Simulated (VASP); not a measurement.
Here is a VASP 6.6.1 calculation.

File INCAR:

```
SYSTEM = H3C
PREC = Accurate
ENCUT = 520
EDIFF = 1E-6
ISMEAR = 0
SIGMA = 0.005
LREAL = .False.
LASPH = .True.
NELM = 120
ALGO = Normal
ISIF = 2
LWAVE = .False.
LCHARG = .False.
GGA = CA
NBANDS = 17
GGA_COMPAT = .False.
NELMDL = -8
```

KPOINTS

```
Automatic mesh
0
Gamma
  1 1 1
  0 0 0
```

POSCAR

```
H3C
1.0
   13.0840340850      0.0000000000      0.0000000000
    0.0000000000     13.5840340850      0.0000000000
    0.0000000000      0.0000000000     14.0840340850
C H
2 6
Direct
    0.5593326700      0.5133833000      0.5063818900
    0.4449241100      0.4961193500      0.4927053900
    0.5750977100      0.5520009700      0.5733316800
    0.6017809900      0.4436349700      0.5079718900
    0.5913683400      0.5581417700      0.4486433500
    0.4128707200      0.4514238700      0.5504837500
    0.4291657900      0.4574443200      0.4257960500
    0.4024888900      0.5658810000      0.4910565100
```

Potentials or basis: VASP PAW LDA potentials, release 64 (C, H).

Run with:

```bash
$ cat potpaw_LDA.64/C/POTCAR potpaw_LDA.64/H/POTCAR > POTCAR
$ mpirun -np 1 vasp_gam > vasp.out
```

Question: Predict the largest force.

Answer: 0.515 eV/Å.

Question: Predict the gap between the frontier levels.

Answer: 7.59 eV.

Forces in eV/Å, atoms in the order of the input:
```
C   -0.504 -0.078 -0.062
C    0.504  0.081  0.067
H    0.014  0.043  0.077
H    0.044 -0.080  0.001
H    0.033  0.051 -0.069
H   -0.032 -0.051  0.068
H   -0.015 -0.044 -0.081
H   -0.043  0.078 -0.002
```

Time and hardware: the LDA single point behind this (8 atoms in its input) needed 2.8 min on one MPI rank of Intel Xeon 8481C. The host was shared with other jobs.
